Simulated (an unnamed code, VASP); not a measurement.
## Two plane-wave programs on InO

```
In O
1.0
     3.72990    0.00000    0.00000
    -1.86495    3.23019    0.00000
     0.00000    0.00000   15.87710
In O
2 2
Cartesian
  1.8650 1.0767 9.3678
  1.8650 1.0767 6.5093
  0.0000 0.0000 10.1592
  0.0000 0.0000 5.7179
```

Change from the starting cell: strain +0.080 along x and y, +0.000 along z, atoms carried along.

Alike in both runs: task single point; functional r2SCAN; k mesh 12 × 12 × 2; occupations gaussian, width 0.05 eV; no spin polarisation.

|  | VASP | unnamed code |
| --- | --- | --- |
| version | VASP 6.6.1 | unnamed code |
| potentials or method | VASP PAW PBE potentials, release 64 (In_d, O) | scalar-relativistic, plane waves, PAW |
| plane-wave cutoff (eV) | 520 | 500 |
| valence electrons in the cell | 38 | 38 |

|  | VASP | unnamed code | unnamed code less VASP |
| --- | --- | --- | --- |
| gap on the k mesh at the Fermi level (eV) | 0.47 | 0.48 | +0.014 |
| least direct gap on the mesh (eV) | 0.83 | 0.84 | +0.009 |
| rms of the force components (eV/Å) | 0.678 | 0.700 | +0.0226 |

VASP's potentials were made for PBE, not for r2SCAN. Atom by atom the forces differ by 0.023 eV/Å (rms over components). The unnamed code's warnings: xc potential rough in thin density.

How long it took:

- unnamed code: 14 s of wall time on 1 thread of an AMD EPYC 9R45 (Zen 5), started by `dft run input.yaml --threads 1 --pin off --max-ram 2560MiB --backend cpu --events-out ev --progress --plain --runs-dir out`.

Each run was timed once on a host shared with other jobs, which can slow it. A time includes anything else that the run computed. The unnamed code was a development build.
